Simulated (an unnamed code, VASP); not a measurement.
## Sb: VASP beside the unnamed code

Contents of POSCAR:

```
Sb
1.0
    5.1294153392      0.0000000000      0.0000000000
    0.0000000000      4.2400764228      0.0000000000
    0.0000000000      0.0000000000     29.0216962420
Sb
4
Direct
    0.0594216653      0.0000000000      0.3752152931
    0.4405783347      0.5000000000      0.3752152931
    0.5594216653      0.5000000000      0.2794673224
    0.9405783347      0.0000000000      0.2794673224
```

Contents of INCAR.step1:

```
  PREC = Accurate
  ENCUT = 520
  ISMEAR = 0
  SIGMA = 0.01
  LREAL = F
  LASPH = T
  NELM = 60
  LDIPOL = T
  IDIPOL = 3
  DIPOL = 0.5 0.5 0.327
  NBANDS = 18
  GGA = PE
  ALGO = Normal
  EDIFF = 1E-4
  LWAVE = T
  LCHARG = F
```

The input INCAR.step2:

```
  PREC = Accurate
  ENCUT = 520
  EDIFF = 1E-6
  ISMEAR = 0
  SIGMA = 0.01
  LREAL = F
  LASPH = T
  NELM = 60
  ALGO = Normal
  ISIF = 2
  LWAVE = F
  LCHARG = T
  LDIPOL = T
  IDIPOL = 3
  DIPOL = 0.5 0.5 0.327
  METAGGA = R2SCAN
  LMIXTAU = T
  LELF = T
  LVHAR = T
  LVACPOTAV = T
  NBANDS = 18
  ISTART = 1
```

The input KPOINTS:

```
regular mesh
0
Gamma
  6 6 1
```

Input for the unnamed code:

```yaml
crystal:
  lattice:
    - [5.1294153392, 0.0, 0.0]
    - [0.0, 4.2400764228, 0.0]
    - [0.0, 0.0, 29.021696242]
  atoms:
    - { symbol: Sb, position: [0.0594216653, 0.0, 0.3752152931] }
    - { symbol: Sb, position: [0.4405783347, 0.5, 0.3752152931] }
    - { symbol: Sb, position: [0.5594216653, 0.5, 0.2794673224] }
    - { symbol: Sb, position: [0.9405783347, 0.0, 0.2794673224] }
  periodic: [true, true, false]
kpoints:
  mp_grid: { grid: [6, 6, 1] }
  band_path:
    path:
      - [0.0, 0.0, 0.0]
      - [0.5, 0.0, 0.0]
      - [0.5, 0.5, 0.0]
      - [0.0, 0.5, 0.0]
      - [0.4, 0.0, 0.0]
      - [0.378906, 0.0, 0.0]
    npoints: 1
hamiltonian:
  xc: r2scan
scf:
  occupations: { method: fixed }
  n_extra_bands: 5
output:
  forces: true
  stress: true
  eigenvalues: true
```

Alike in both runs: task single point; functional r2SCAN; k mesh 6 × 6 × 1; no spin polarisation.

|  | VASP | unnamed code |
| --- | --- | --- |
| version | VASP 6.6.1 | unnamed code |
| potentials or method | VASP PAW PBE potentials, release 64 (Sb) | plane waves, PAW |
| plane-wave cutoff (eV) | 520 | 500 |
| occupations | gaussian, width 0.01 eV | fixed |
| valence electrons in the cell | 20 | 60 |

VASP gave:

| Quantity | Value |
| --- | --- |
| gap on the k mesh at the Fermi level (eV) | 0.66 |
| rms of the force components (eV/Å) | 0.038 |

What did the unnamed code give for the same quantities?

gap on the k mesh at the Fermi level (eV): 0.68; rms of the force components (eV/Å): 0.003.

VASP's potentials were made for PBE, not for r2SCAN. Atom by atom the forces differ by 0.037 eV/Å (rms over components). VASP's potentials hold 20 valence electrons a cell and the unnamed code's 60, so a difference there can come from the potentials and not from the codes.

Neither program's run includes spin-orbit coupling.

Run times:

- unnamed code: 24 s of wall time on 4 threads of an Arm Neoverse V1, started by `dft run input.yaml --threads 4 --pin off --max-ram 5529MiB --backend cpu --events-out ev --progress --plain --runs-dir out`.

Each run was timed once on a host shared with other jobs, which can slow it. A time includes anything else that the run computed. The unnamed code was a development build. These times show the scale of the cost.
